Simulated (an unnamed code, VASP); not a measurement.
**BN: VASP beside the unnamed code**

```
B N
1.0
     2.50373    0.00000    0.00000
    -1.25186    2.16829    0.00000
     0.00000    0.00000    7.01143
B N
2 2
Direct
  0.33333 0.66667 0.25000
  0.66667 0.33333 0.75000
  0.33333 0.66667 0.75000
  0.66667 0.33333 0.25000
```

Alike in both runs: functional PBEsol; k mesh 12 × 12 × 4; occupations fermi-dirac, width 0.02 eV; no spin polarisation.

The unnamed code relaxed the structure, and its values are those at the end. VASP's run is a single point on that final structure, the one shown.

```csv
,VASP,unnamed code
version,VASP 6.6.1,unnamed code
potentials or method,"VASP PAW PBE potentials, release 64 (B, N)",PAW plane waves
plane-wave cutoff (eV),600,420
valence electrons in the cell,16,16
```

```tsv
	VASP	unnamed code	unnamed code less VASP
gap on the k mesh at the Fermi level (eV)	4.26	4.26	+0.007
pressure (GPa)	0.3	0.0	-0.29
```

VASP's potentials were made for PBE, not for PBEsol, and the unnamed code warns of the same on its side.

Cost of the runs:

- unnamed code: 9.8 s of wall time on 2 threads of an Intel Xeon 6975P-C (Granite Rapids), started by `dft run input.yaml --threads 2 --pin off --max-ram 5120MiB --backend cpu --events-out ev --progress --plain --runs-dir out`.

Each time is that of a single run on a host shared with other jobs, which can slow it. The unnamed code's time covers its whole relaxation, of 10 steps. The unnamed code was a development build.
